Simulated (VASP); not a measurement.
# Li3Si2N3 (Cmc2_1) in VASP: relaxation of cell and atoms with PBE

Aim: the relaxation of cell and atoms of Li3Si2N3 with PBE.

Program: VASP 6.6.1. These are calculated values, not measurements. Logs are shortened: lines on timing, memory, paths and dates and some standing lists are left out, and cuts for length are marked.

**1. The cell of the first run**

The structure is orthorhombic, space group Cmc2_1 (No. 36). The conventional cell has a = 8.609 Å, b = 5.256 Å, c = 8.312 Å, α = 90.00°, β = 90.00°, γ = 90.00°. Li (site symmetry 1) has 3 N at 2.02 to 2.30 Å and 1 Li at 2.38 Å and 3 Si at 2.49 to 2.77 Å within 2.8 Å. Within 2.7 Å of Li (site symmetry m) lie 3 N at 2.00 to 2.13 Å and 2 Si at 2.69 Å. Si (site symmetry 1) has 3 N at 1.72 to 1.76 Å within 2.3 Å. Within 2.4 Å of N (site symmetry 1) lie 2 Si at 1.72 to 1.73 Å and 3 Li at 2.11 to 2.30 Å. N (site symmetry m) has 2 Si at 1.76 Å and 3 Li at 2.00 to 2.02 Å within 2.3 Å.

**2. Relaxation of cell and atoms, PBE**

Input file INCAR:

```
  PREC = Accurate
  ENCUT = 600
  EDIFF = 1E-7
  ISMEAR = 0
  SIGMA = 0.02
  LREAL = Auto
  LASPH = T
  NELM = 60
  ALGO = Normal
  ISIF = 3
  LWAVE = F
  LCHARG = F
  GGA = PE
  IBRION = 2
  NSW = 100
  EDIFFG = -0.01
```

Input file KPOINTS:

```
Automatic mesh
0
Gamma
  6 6 4
```

Input file POSCAR:

```
Li3Si2N3
1.0
    4.3042896912     -2.6278846117      0.0000000000
    4.3042896912      2.6278846117      0.0000000000
    0.0000000000      0.0000000000      8.3117094667
Li Si N
6 4 6
Direct
    0.2603050919      0.0158808341      0.2285083235
    0.6876486042      0.3123513958      0.0408960712
    0.9841191659      0.7396949081      0.2285083235
    0.0158808341      0.2603050919      0.7285083235
    0.3123513958      0.6876486042      0.5408960712
    0.7396949081      0.9841191659      0.7285083235
    0.1390165805      0.5824178046      0.9097258020
    0.4175821954      0.8609834195      0.9097258020
    0.5824178046      0.1390165805      0.4097258020
    0.8609834195      0.4175821954      0.4097258020
    0.7893361847      0.6032980475      0.8977451921
    0.3967019525      0.2106638153      0.8977451921
    0.1824155547      0.8175844453      0.7671452937
    0.2106638153      0.3967019525      0.3977451921
    0.6032980475      0.7893361847      0.3977451921
    0.8175844453      0.1824155547      0.2671452937
```

Potentials or basis: VASP PAW PBE potentials, release 64 (Li_sv, Si, N).

On the command line:

```console
$ cat potpaw_PBE.64/Li_sv/POTCAR potpaw_PBE.64/Si/POTCAR potpaw_PBE.64/N/POTCAR > POTCAR
$ mpirun -np 1 vasp_std > vasp.out
```

OUTCAR:

```text
PREC = Accurate
   ENCUT = 600
   EDIFF = 1E-7
   ISMEAR = 0
   LREAL = Auto
   LASPH = T
   NELM = 60
   ISIF = 3
   GGA = PE
   IBRION = 2
   NSW = 100
   EDIFFG = -0.01

 ion  position               nearest neighbor table
   1  0.260  0.016  0.229-  16 2.02  15 2.11   3 2.38   9 2.49  10 2.59   8 2.77
   2  0.688  0.312  0.041-  16 2.00  12 2.13  11 2.13   8 2.69   7 2.69
   3  0.984  0.740  0.229-  16 2.02  14 2.11   1 2.38  10 2.49   9 2.59   7 2.77
   4  0.016  0.260  0.729-  13 2.02  11 2.11   6 2.38   7 2.49   8 2.59  10 2.77
   5  0.312  0.688  0.541-  13 2.00  14 2.13  15 2.13  10 2.69   9 2.69
   6  0.740  0.984  0.729-  13 2.02  12 2.11   4 2.38   8 2.49   7 2.59   9 2.77
   7  0.139  0.582  0.910-  11 1.72  12 1.73  13 1.76   8 2.40   4 2.49   6 2.59   2 2.69   3 2.77
[... 7 lines left out ...]
  11  0.789  0.603  0.898-   7 1.72   8 1.73   4 2.11   2 2.13
  12  0.397  0.211  0.898-   8 1.72   7 1.73   6 2.11   2 2.13
  13  0.182  0.818  0.767-   7 1.76   8 1.76   5 2.00   4 2.02   6 2.02
  14  0.211  0.397  0.398-  10 1.72   9 1.73   3 2.11   5 2.13
  15  0.603  0.789  0.398-   9 1.72  10 1.73   1 2.11   5 2.13
  16  0.818  0.182  0.267-   9 1.76  10 1.76   2 2.00   1 2.02   3 2.02

  LATTYP: Found a base centered orthorhombic cell.
 ALAT       =     5.2557692234
 B/A-ratio  =     1.6379294860
 C/A-ratio  =     1.5814449062

  Lattice vectors:

 A1 = (  -4.3042896912,  -2.6278846117,   0.0000000000)
 A2 = (   4.3042896912,  -2.6278846117,   0.0000000000)
 A3 = (   0.0000000000,   0.0000000000,   8.3117094667)

Analysis of symmetry for initial positions (statically):
=====================================================================
 Subroutine PRICEL returns:
 Original cell was already a primitive cell.

 Routine SETGRP: Setting up the symmetry group for a
 base centered orthorhombic supercell.

 Subroutine GETGRP returns: Found  4 space group operations
 (whereof  2 operations were pure point group operations)
 out of a pool of  8 trial point group operations.

The static configuration has the point symmetry C_1h.
 The point group associated with its full space group is C_2v.

Analysis of symmetry for dynamics (positions and initial velocities):
=====================================================================
 Subroutine PRICEL returns:
 Original cell was already a primitive cell.

 Routine SETGRP: Setting up the symmetry group for a
 base centered orthorhombic supercell.

 Subroutine GETGRP returns: Found  4 space group operations
 (whereof  2 operations were pure point group operations)
 out of a pool of  8 trial point group operations.

The dynamic configuration has the point symmetry C_1h.
 The point group associated with its full space group is C_2v.

 Subroutine INISYM returns: Found  4 space group operations
[... 139 lines left out ...]
   EFERMI =   0.00;   METHOD = LEGACY
   ISMEAR =     0;   SIGMA  =   0.02  broadening in eV -4-tet -1-fermi 0-gaus
   EFERMI_NEDOS =   21; number of points for ismear=-14 and -15
   IALGO  =     38    algorithm
   IMIX   =      4    mixing-type and parameters
     AMIX     =   0.40;   BMIX     =  1.00
     AMIX_MAG =   1.60;   BMIX_MAG =  1.00
  volume/ion in A,a.u.               =      11.75        79.31
  Fermi-wavevector in a.u.,A,eV,Ry     =   1.143033  2.160019 17.776345  1.306524
  Thomas-Fermi vector in A             =   2.279729
   LORBIT       =      0    0 simple, 1 ext, 2 COOP (PROOUT), +10 PAW based schemes
   GGA     = PE    functional components
   LHFCALC =     F    Hartree Fock is set to
   AEXX    =    0.0000 exact exchange contribution
   IVDW    =     0    specifies the selected vdW correction
   LEPSILON=     F    determine dielectric tensor
   LRPA    =     F    only Hartree local field effects (RPA)
 conjugate gradient relaxation of ions
 non-spin polarized calculation
 Gauss-broadening in eV      SIGMA  =   0.02
  energy-cutoff  :      600.00
  volume of cell :      188.03
 maximum number of plane-waves:      6322
   NGX = 21   NGY = 21   NGZ = 33

--------------------------------------- Ionic step        1  -------------------------------------------

 number of electron      63.9999995 magnetization

 Free energy of the ion-electron system (eV)
  ---------------------------------------------------
  ext. energy  EPLUGINS =         0.00000000
  ---------------------------------------------------
  free energy    TOTEN  =       -93.74451680 eV

  energy without entropy =      -93.74451680  energy(sigma->0) =      -93.74451680

------------------------ aborting loop because EDIFF is reached ----------------------------------------

  FORCE on cell =-STRESS in cart. coord.  units (eV):
  Direction    XX          YY          ZZ          XY          YZ          ZX
  --------------------------------------------------------------------------------------
  -------------------------------------------------------------------------------------
  Total       -0.2021190     -0.2414109     -0.1423058      0.0000000      0.0000000      0.0000000
  in kB       -1.7222237     -2.0570240     -1.2125650      0.0000000      0.0000000      0.0000000
  external PRESSURE =      -1.6639376 kB  Pullay stress =       0.0000000 kB
[... 337 lines left out ...]
--------------------------------------- Ionic step        8  -------------------------------------------

 number of electron      63.9999996 magnetization

 Free energy of the ion-electron system (eV)
  ---------------------------------------------------
  ext. energy  EPLUGINS =         0.00000000
  ---------------------------------------------------
  free energy    TOTEN  =       -93.74505092 eV

  energy without entropy =      -93.74505092  energy(sigma->0) =      -93.74505092

 E-fermi :   4.6611     XC(G=0):  -9.4249

 val. band max:        4.4316062225   @ k =   0.0000   0.0000   0.0000
 cond. band min:       5.7693314899   @ k =   0.3333   0.3333   0.0000
 fundamental gap:      1.3377252674
 Fermi energy:         4.6610913285

 k-point     1 :       0.0000    0.0000    0.0000
  band No.  band energies     occupation
      1     -41.3224      2.00000
      2     -41.3221      2.00000
      3     -41.2791      2.00000
      4     -41.2790      2.00000
      5     -40.4878      2.00000
      6     -40.4877      2.00000
[... 1045 lines left out ...]
     40       9.4912      0.00000
     41       9.9317      0.00000

 [... further k-points ...]

------------------------ aborting loop because EDIFF is reached ----------------------------------------

  FORCE on cell =-STRESS in cart. coord.  units (eV):
  Direction    XX          YY          ZZ          XY          YZ          ZX
  --------------------------------------------------------------------------------------
  -------------------------------------------------------------------------------------
  Total        0.0448359      0.0261727     -0.0032063      0.0000000      0.0000000      0.0000000
  in kB        0.3830350      0.2235945     -0.0273917      0.0000000      0.0000000      0.0000000
  external PRESSURE =       0.1930793 kB  Pullay stress =       0.0000000 kB
[... 31 lines left out ...]
  FREE ENERGIE OF THE ION-ELECTRON SYSTEM (eV)
  ---------------------------------------------------
  free  energy   TOTEN  =       -93.7450509230 eV

  energy  without entropy=      -93.7450509230  energy(sigma->0) =      -93.74505092

 reached required accuracy - stopping structural energy minimisation
```

Run time: 85 min. Hardware: 1 thread of Intel Xeon 8259CL, shared host; peak memory 0.49 GiB.

Results:

| Quantity | Value |
| --- | --- |
| Free energy | -93.7451 eV |
| Relaxed volume | 11.72 Å³/atom |
| Relaxed cell | a = 5.040 Å, b = 5.040 Å, c = 8.300 Å, α = 90.00°, β = 90.00°, γ = 62.83° |
| Space group after relaxing (to 0.1 Å) | Cmc2_1 (No. 36) |
| Energy gained by relaxing | 0.0 meV/atom |
| Ionic steps | 8 |
| Pressure after relaxing | 0.0 GPa |
| Largest force after relaxing | 0.010 eV/Å |
| Band gap on the k mesh | 1.34 eV (least direct gap 1.47 eV) |

Forces in eV/Å, atoms in the order of the input:
```
Li   0.002  0.004 -0.002
Li   0.000 -0.008 -0.001
Li  -0.002  0.004 -0.002
Li   0.002 -0.004 -0.002
Li   0.000  0.008 -0.001
Li  -0.002 -0.004 -0.002
Si  -0.003  0.003 -0.004
Si   0.003  0.003 -0.004
Si  -0.003 -0.003 -0.004
Si   0.003 -0.003 -0.004
N    0.005  0.006  0.005
N   -0.005  0.006  0.005
N    0.000 -0.001  0.002
N   -0.005 -0.006  0.005
N    0.005 -0.006  0.005
N    0.000  0.001  0.002
```

Step by step:
```csv
step,energy change (eV),largest force (eV/Å),pressure (GPa),volume (Å³)
1,0.0000,0.0347,-0.17,188.03
2,-0.0002,0.0326,0.07,187.70
3,-0.0002,0.0254,0.01,187.78
4,-0.0004,0.0177,0.03,187.68
5,-0.0004,0.0286,0.06,187.57
6,-0.0005,0.0158,0.04,187.54
7,-0.0005,0.0115,0.03,187.53
8,-0.0005,0.0096,0.02,187.54
```

Final structure:
```cif
data_structure
_symmetry_space_group_name_H-M 'P 1'
_symmetry_Int_Tables_number 1
_cell_length_a 5.0395
_cell_length_b 5.0395
_cell_length_c 8.3004
_cell_angle_alpha 90.000
_cell_angle_beta 90.000
_cell_angle_gamma 62.830
_cell_volume 187.54
loop_
_atom_site_label
_atom_site_type_symbol
_atom_site_fract_x
_atom_site_fract_y
_atom_site_fract_z
_atom_site_occupancy
Li1 Li 0.26053 0.01618 0.22859 1
Li2 Li 0.68741 0.31259 0.04009 1
Li3 Li 0.98382 0.73947 0.22859 1
Li4 Li 0.01618 0.26053 0.72859 1
Li5 Li 0.31259 0.68741 0.54009 1
Li6 Li 0.73947 0.98382 0.72859 1
Si1 Si 0.13893 0.58258 0.90993 1
Si2 Si 0.41742 0.86107 0.90993 1
Si3 Si 0.58258 0.13893 0.40993 1
Si4 Si 0.86107 0.41742 0.40993 1
N1 N 0.78918 0.60332 0.89795 1
N2 N 0.39668 0.21082 0.89795 1
N3 N 0.18231 0.81769 0.76698 1
N4 N 0.21082 0.39668 0.39795 1
N5 N 0.60332 0.78918 0.39795 1
N6 N 0.81769 0.18231 0.26698 1
```

Caveat: the cutoff is under 1.25 times the usual one of these potentials, so pressure, stress and relaxed cells hold a basis-set (Pulay) error.
